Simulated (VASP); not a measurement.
A run of VASP 6.6.1:

The input INCAR:

```
  ALGO = Normal
  EDIFF = 1E-7
  EDIFFG = -0.04
  ENCUT = 600
  GGA = PE
  IBRION = 2
  ISIF = 3
  ISMEAR = 0
  LASPH = T
  LCHARG = F
  LREAL = F
  LWAVE = F
  NELM = 100
  NSW = 90
  PREC = Accurate
  SIGMA = 0.1
```

The input KPOINTS:

```
k-points
0
Gamma
  6 6 4
```

The input POSCAR:

```
TlGa
1.0
    3.6521389600      0.0000000000      0.0000000000
   -1.8260694800      3.1628451200      0.0000000000
    0.0000000000      0.0000000000      5.8682937400
Tl Ga
1 1
Direct
    0.3333333300      0.6666666700      0.5000000000
    0.0000000000      0.0000000000      0.0000000000
```

Potentials or basis: VASP PAW PBE potentials, release 64 (Tl_d, Ga_d).

The run is started by

```sh
$ cat potpaw_PBE.64/Tl_d/POTCAR potpaw_PBE.64/Ga_d/POTCAR > POTCAR
$ mpirun -np 1 vasp_std > vasp.out
```

Hardware: 1 thread of Intel Xeon 8259CL (shared host).

Problem. Estimate the wall time of this run.

Solution. It took 5.2 min on 1 thread of Intel Xeon 8259CL, on a shared host, peak memory 0.19 GiB. Counts: scf iterations 71, k points 21, ion steps 8.
